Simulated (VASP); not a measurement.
# Sr3Zn (Pm-3m) in VASP: a series of runs

The runs below take Sr3Zn through single point, with PBEsol, r2SCAN.

Program: VASP 6.6.1. These are calculated values, not measurements. Logs are shortened: lines on timing, memory, paths and dates and some standing lists are left out, and cuts for length are marked.

## Step 1: The cell of the first run

Symmetry: Pm-3m, No. 221, cubic system. The conventional cell has a = 5.350 Å, b = 5.350 Å, c = 5.350 Å, α = 90.00°, β = 90.00°, γ = 90.00°. Within 5.0 Å of Sr (site symmetry 4/mmm) lie 8 Sr at 3.78 Å and 4 Zn at 3.78 Å. Within 5.0 Å of Zn (site symmetry m-3m) lie 12 Sr at 3.78 Å.

## Step 2: Single point, PBEsol (strained)

File INCAR:

```
ALGO = Normal
EDIFF = 1E-7
ENCUT = 520
GGA = PS
ISIF = 2
ISMEAR = 0
LASPH = T
LCHARG = T
LELF = T
LREAL = F
LVHAR = T
LWAVE = F
NBANDS = 29
NELM = 100
PREC = Accurate
SIGMA = 0.1
```

File KPOINTS:

```
k-points
0
Gamma
  8 8 8
```

File POSCAR:

```
Sr3Zn
1.0
    5.3495193804      0.0000000000      0.0000000000
    0.0000000000      5.3495193804      0.0000000000
    0.0000000000      0.0000000000      5.3495193804
Sr Zn
3 1
Direct
    0.5000000000      0.0000000000      0.5000000000
    0.5000000000      0.5000000000      0.0000000000
    0.0000000000      0.5000000000      0.5000000000
    0.0000000000      0.0000000000      0.0000000000
```

Potentials or basis: VASP PAW PBE potentials, release 64 (Sr_sv, Zn).

On the command line:

```console
> cat potpaw_PBE.64/Sr_sv/POTCAR potpaw_PBE.64/Zn/POTCAR > POTCAR
> mpirun -np 1 vasp_std > vasp.out
```

OUTCAR:

```text
EDIFF = 1E-7
   ENCUT = 520
   GGA = PS
   ISIF = 2
   ISMEAR = 0
   LASPH = T
   LREAL = F
   NELM = 100
   PREC = Accurate

 ion  position               nearest neighbor table
   1  0.500  0.000  0.500-   2 3.78   3 3.78   4 3.78   2 3.78   4 3.78   2 3.78   3 3.78   2 3.78
                             3 3.78   4 3.78   4 3.78   3 3.78
   2  0.500  0.500  0.000-   1 3.78   3 3.78   4 3.78   1 3.78   3 3.78   1 3.78   4 3.78   1 3.78
                             3 3.78   4 3.78   3 3.78   4 3.78
   3  0.000  0.500  0.500-   1 3.78   2 3.78   4 3.78   2 3.78   4 3.78   1 3.78   4 3.78   4 3.78
                             1 3.78   2 3.78   2 3.78   1 3.78
   4  0.000  0.000  0.000-   1 3.78   2 3.78   3 3.78   1 3.78   3 3.78   2 3.78   3 3.78   3 3.78
                             1 3.78   2 3.78   1 3.78   2 3.78

  LATTYP: Found a simple cubic cell.
 ALAT       =     5.3495193804

  Lattice vectors:

 A1 = (   5.3495193804,   0.0000000000,   0.0000000000)
 A2 = (   0.0000000000,   5.3495193804,   0.0000000000)
 A3 = (   0.0000000000,   0.0000000000,   5.3495193804)

Analysis of symmetry for initial positions (statically):
=====================================================================
 Subroutine PRICEL returns:
 Original cell was already a primitive cell.

 Routine SETGRP: Setting up the symmetry group for a
 simple cubic supercell.

 Subroutine GETGRP returns: Found 48 space group operations
 (whereof 48 operations were pure point group operations)
 out of a pool of 48 trial point group operations.

The static configuration has the point symmetry O_h .

Analysis of symmetry for dynamics (positions and initial velocities):
=====================================================================
 Subroutine PRICEL returns:
 Original cell was already a primitive cell.

 Routine SETGRP: Setting up the symmetry group for a
 simple cubic supercell.

 Subroutine GETGRP returns: Found 48 space group operations
 (whereof 48 operations were pure point group operations)
 out of a pool of 48 trial point group operations.

The dynamic configuration has the point symmetry O_h .

 Subroutine INISYM returns: Found 48 space group operations
 (whereof 48 operations are pure point group operations),
 and found     1 'primitive' translations

----------------------------------------------------------------------------------------

                                     Primitive cell

  volume of cell :     153.0891

  direct lattice vectors                    reciprocal lattice vectors
     5.349519380  0.000000000  0.000000000     0.186932681  0.000000000  0.000000000
     0.000000000  5.349519380  0.000000000     0.000000000  0.186932681  0.000000000
     0.000000000  0.000000000  5.349519380     0.000000000  0.000000000  0.186932681

  length of vectors
     5.349519380  5.349519380  5.349519380     0.186932681  0.186932681  0.186932681

  position of ions in fractional coordinates (direct lattice)
     0.500000000  0.000000000  0.500000000
     0.500000000  0.500000000  0.000000000
     0.000000000  0.500000000  0.500000000
     0.000000000  0.000000000  0.000000000

  ion indices of the primitive-cell ions
   primitive index   ion index
                 1           1
                 2           2
                 3           3
                 4           4

----------------------------------------------------------------------------------------

 KPOINTS: k-points

Automatic generation of k-mesh.
 Grid dimensions read from file:
 generate k-points for:    8    8    8

 Generating k-lattice:

  Cartesian coordinates                     Fractional coordinates (reciprocal lattice)
     0.023366585  0.000000000  0.000000000     0.125000000  0.000000000  0.000000000
     0.000000000  0.023366585  0.000000000     0.000000000  0.125000000  0.000000000
     0.000000000  0.000000000  0.023366585     0.000000000  0.000000000  0.125000000

  Length of vectors
     0.023366585  0.023366585  0.023366585

  Shift w.r.t. Gamma in fractional coordinates (k-lattice)
     0.000000000  0.000000000  0.000000000

 Subroutine IBZKPT returns following result:
 ===========================================

 Found     35 irreducible k-points:

 Following reciprocal coordinates:
            Coordinates               Weight
  0.000000  0.000000  0.000000      1.000000
  0.125000  0.000000  0.000000      6.000000
  0.250000  0.000000  0.000000      6.000000
  0.375000  0.000000  0.000000      6.000000
  0.500000  0.000000  0.000000      3.000000
  0.125000  0.125000  0.000000     12.000000
[... 16 lines left out ...]
  0.375000  0.375000  0.125000     24.000000
  0.500000  0.375000  0.125000     24.000000
 [... further k-points ...]
   k-points           NKPTS =     35   k-points in BZ     NKDIM =     35   number of bands    NBANDS=     29
   number of dos      NEDOS =    301   number of ions     NIONS =      4
   total plane-waves  NPLWV =  64000
   dimension x,y,z NGX =    40 NGY =   40 NGZ =   40
   dimension x,y,z NGXF=    80 NGYF=   80 NGZF=   80
   ions per type =               3   1
   NGX,Y,Z   is equivalent  to a cutoff of  12.43, 12.43, 12.43 a.u.
   NGXF,Y,Z  is equivalent  to a cutoff of  24.86, 24.86, 24.86 a.u.
 SYSTEM =  unknown system
   PREC   = accura    normal or accurate (medium, high low for compatibility)
   ISTART =      0    job   : 0-new  1-cont  2-samecut
   ICHARG =      2    charge: 1-file 2-atom 10-const
   ISPIN  =      1    spin polarized calculation?
   LNONCOLLINEAR =      F non collinear calculations
   LSORBIT =      F    spin-orbit coupling
   LASPH  =      T    aspherical Exc in radial PAW
   ENCUT  =  520.0 eV  38.22 Ry    6.18 a.u.   9.95  9.95  9.95*2*pi/ulx,y,z
   NELM   =    100;   NELMIN=  2; NELMDL= -5     # of ELM steps
   EDIFF  = 0.1E-06   stopping-criterion for ELM
   LREAL  =      F    real-space projection
   EDIFFG = 0.1E-05   stopping-criterion for IOM
   NSW    =      0    number of steps for IOM
   IBRION =     -1    ionic relax: 0-MD 1-quasi-New 2-CG
   NFREE  =      0    steps in history (QN), initial steepest desc. (CG)
   ISIF   =      2    stress and relaxation
   ISYM   =      2    0-nonsym 1-usesym 2-fastsym
   POTIM  = 0.5000    time-step for ionic-motion
   TEBEG  =    0.0;   TEEND  =   0.0 temperature during run
   PSTRESS=    0.0 pullay stress
   NELECT =      42.0000    total number of electrons
   NUPDOWN=      -1.0000    fix difference up-down
   EMIN   =  10.00;   EMAX   =-10.00  energy-range for DOS
   EFERMI =   0.00;   METHOD = LEGACY
   ISMEAR =     0;   SIGMA  =   0.10  broadening in eV -4-tet -1-fermi 0-gaus
   EFERMI_NEDOS =   21; number of points for ismear=-14 and -15
   IALGO  =     38    algorithm
   IMIX   =      4    mixing-type and parameters
     AMIX     =   0.40;   BMIX     =  1.00
     AMIX_MAG =   1.60;   BMIX_MAG =  1.00
  volume/ion in A,a.u.               =      38.27       258.27
  Fermi-wavevector in a.u.,A,eV,Ry     =   1.063759  2.010213 15.396118  1.131583
  Thomas-Fermi vector in A             =   2.199254
   LORBIT       =      0    0 simple, 1 ext, 2 COOP (PROOUT), +10 PAW based schemes
   GGA     = PS    functional components
   LHFCALC =     F    Hartree Fock is set to
   AEXX    =    0.0000 exact exchange contribution
   IVDW    =     0    specifies the selected vdW correction
   LEPSILON=     F    determine dielectric tensor
   LRPA    =     F    only Hartree local field effects (RPA)
 non-spin polarized calculation
 Gauss-broadening in eV      SIGMA  =   0.10
  energy-cutoff  :      520.00
  volume of cell :      153.09
 maximum number of plane-waves:      4224
 NGX is ok and might be reduce to    40

 number of electron      42.0000036 magnetization

 Free energy of the ion-electron system (eV)
  ---------------------------------------------------
  ext. energy  EPLUGINS =         0.00000000
  ---------------------------------------------------
  free energy    TOTEN  =        -6.63285656 eV

  energy without entropy =       -6.59567529  energy(sigma->0) =       -6.61426593

 E-fermi :   1.9954     XC(G=0):  -8.4206

 val. band max:        1.9933611980   @ k =   0.1250   0.1250   0.0000
 cond. band min:       1.9983579212   @ k =   0.5000   0.5000   0.3750
 fundamental gap:      0.0049967232
 Fermi energy:         1.9953577600

 k-point     1 :       0.0000    0.0000    0.0000
  band No.  band energies     occupation
      1     -34.1259      2.00000
      2     -34.0562      2.00000
      3     -34.0562      2.00000
      4     -16.3549      2.00000
      5     -16.3549      2.00000
      6     -16.3549      2.00000
[... 21 lines left out ...]
     28       4.9607      0.00000
     29       5.8857      0.00000

 k-point     2 :       0.1250    0.0000    0.0000
  band No.  band energies     occupation
      1     -34.1235      2.00000
      2     -34.0586      2.00000
      3     -34.0562      2.00000
      4     -16.3458      2.00000
      5     -16.3458      2.00000
      6     -16.3412      2.00000
[... 21 lines left out ...]
     28       5.1015      0.00000
     29       5.7350      0.00000

 k-point     3 :       0.2500    0.0000    0.0000
  band No.  band energies     occupation
      1     -34.1170      2.00000
      2     -34.0651      2.00000
      3     -34.0561      2.00000
      4     -16.3211      2.00000
      5     -16.3211      2.00000
      6     -16.3012      2.00000
[... 21 lines left out ...]
     28       4.8965      0.00000
     29       5.3841      0.00000

 k-point     4 :       0.3750    0.0000    0.0000
  band No.  band energies     occupation
      1     -34.1081      2.00000
      2     -34.0739      2.00000
      3     -34.0561      2.00000
      4     -16.2907      2.00000
      5     -16.2907      2.00000
      6     -16.2394      2.00000
[... 597 lines left out ...]
     28       4.9143      0.00000
     29       5.0947      0.00000

 k-point    23 :       0.3750    0.3750    0.1250
  band No.  band energies     occupation
      1     -34.0927      2.00000
      2     -34.0758      2.00000
      3     -34.0692      2.00000
      4     -16.3667      2.00000
      5     -16.2855      2.00000
      6     -16.1999      2.00000
[... 21 lines left out ...]
     28       4.8471      0.00000
     29       5.4260      0.00000

 k-point    24 :       0.5000    0.3750    0.1250
  band No.  band energies     occupation
      1     -34.0874      2.00000
      2     -34.0792      2.00000
      3     -34.0710      2.00000
      4     -16.3651      2.00000
      5     -16.3046      2.00000
      6     -16.2005      2.00000
[... 21 lines left out ...]
     28       4.9141      0.00000
     29       5.1283      0.00000

 [... further k-points ...]
[... 5 lines left out ...]
  --------------------------------------------------------------------------------------
  -------------------------------------------------------------------------------------
  Total        0.1660038      0.1660038      0.1660038      0.0000000      0.0000000     -0.0000000
  in kB        1.7373379      1.7373379      1.7373379      0.0000000      0.0000000     -0.0000000
  external PRESSURE =       1.7373379 kB  Pullay stress =       0.0000000 kB

 VOLUME and BASIS-vectors are now :
 -----------------------------------------------------------------------------
  energy-cutoff  :      520.00
  volume of cell :      153.09
      direct lattice vectors                 reciprocal lattice vectors
     5.349519380  0.000000000  0.000000000     0.186932681  0.000000000  0.000000000
     0.000000000  5.349519380  0.000000000     0.000000000  0.186932681  0.000000000
     0.000000000  0.000000000  5.349519380     0.000000000  0.000000000  0.186932681

 POSITION                                       TOTAL-FORCE (eV/Angst)
 -----------------------------------------------------------------------------------
      2.67476      0.00000      2.67476         0.000000      0.000000      0.000000
      2.67476      2.67476      0.00000         0.000000      0.000000      0.000000
      0.00000      2.67476      2.67476         0.000000      0.000000      0.000000
      0.00000      0.00000      0.00000         0.000000      0.000000      0.000000
 -----------------------------------------------------------------------------------
    total drift:                               -0.000000     -0.000000     -0.000000

  FREE ENERGIE OF THE ION-ELECTRON SYSTEM (eV)
  ---------------------------------------------------
  free  energy   TOTEN  =        -6.6328565578 eV

  energy  without entropy=       -6.5956752936  energy(sigma->0) =       -6.61426593
```

Wall time 76 s (1 thread of Intel Xeon 6975P-C (Granite Rapids), shared host); peak memory 0.33 GiB.

What came out:

- Free energy: -6.6329 eV
- Pressure: 0.2 GPa
- Band gap on the k mesh: zero (bands 21 and 22 overlap by 0.47 eV)

Levels at points of the mesh, in eV from the Fermi level:
```tsv
k point	band 18	band 19	band 20	band 21	band 22	band 23	band 24	band 25
(0.00, 0.00, 0.00)	-4.93	-1.77	0.09	0.09	0.72	0.72	0.72	1.17
(0.50, 0.00, 0.00)	-3.98	-2.58	-0.36	0.24	0.24	1.11	1.25	1.80
(0.50, 0.50, 0.00)	-3.55	-1.48	-1.48	-0.65	0.12	1.17	1.33	1.33
(0.50, 0.50, 0.50)	-3.67	-0.62	-0.62	-0.62	-0.01	-0.01	-0.01	0.97
```

Caveat: the cell differs from its parent crystal (strained); the PAW data sets were made with another functional, which shifts forces and pressure a little.

## Step 3: Single point, r2SCAN (strained)

File POSCAR:

```
Sr3Zn
1.0
    5.2610183171      0.0000000000      0.0000000000
    0.0000000000      5.2610183171      0.0000000000
    0.0000000000      0.0000000000      5.2610183171
Sr Zn
3 1
Direct
    0.5000000000      0.0000000000      0.5000000000
    0.5000000000      0.5000000000      0.0000000000
    0.0000000000      0.5000000000      0.5000000000
    0.0000000000      0.0000000000      0.0000000000
```

File INCAR.step1:

```
SYSTEM = Sr3Zn
ALGO = Normal
EDIFF = 1E-4
ENCUT = 520
GGA = PE
ISMEAR = 0
LASPH = .TRUE.
LCHARG = .FALSE.
LREAL = .FALSE.
LWAVE = .TRUE.
NBANDS = 29
NELM = 100
PREC = Accurate
SIGMA = 0.1
```

File INCAR.step2:

```
SYSTEM = Sr3Zn
ALGO = Normal
EDIFF = 1E-6
ENCUT = 520
ISIF = 2
ISMEAR = 0
ISTART = 1
LASPH = .TRUE.
LCHARG = .FALSE.
LMIXTAU = .TRUE.
LREAL = .FALSE.
LWAVE = .FALSE.
METAGGA = R2SCAN
NBANDS = 29
NELM = 100
PREC = Accurate
SIGMA = 0.1
```

File KPOINTS:

```
k-points
0
G
  8 8 8
  0 0 0
```

Potentials or basis: VASP PAW PBE potentials, release 64 (Sr_sv, Zn).

On the command line:

```console
> cat potpaw_PBE.64/Sr_sv/POTCAR potpaw_PBE.64/Zn/POTCAR > POTCAR
> cp INCAR.step1 INCAR
> mpirun -np 1 vasp_std > vasp.out
> cp INCAR.step2 INCAR
> mpirun -np 1 vasp_std > vasp.out
```

Run time: 4.6 min. Hardware: 1 thread of Intel Xeon 6975P-C (Granite Rapids), shared host; peak memory 0.33 GiB.

The run converged. Its results:

```yaml
Free_energy: -53.6107 eV
Pressure: 2.1 GPa
Band_gap_on_the_k_mesh: zero (bands 21 and 22 overlap by 0.64 eV)
```

Levels at points of the mesh, in eV from the Fermi level:
| k point | band 19 | band 20 | band 21 | band 22 | band 23 | band 24 |
| --- | --- | --- | --- | --- | --- | --- |
| (0.00, 0.00, 0.00) | -1.92 | 0.21 | 0.21 | 0.95 | 0.95 | 0.95 |
| (0.50, 0.00, 0.00) | -2.61 | -0.50 | 0.29 | 0.29 | 1.39 | 1.41 |
| (0.50, 0.50, 0.00) | -1.48 | -1.48 | -0.53 | 0.11 | 1.47 | 1.55 |
| (0.50, 0.50, 0.50) | -0.35 | -0.35 | -0.35 | -0.06 | -0.06 | -0.06 |

Caveat: the cell differs from its parent crystal (strained); the PAW data sets were made with another functional, which shifts forces and pressure a little.
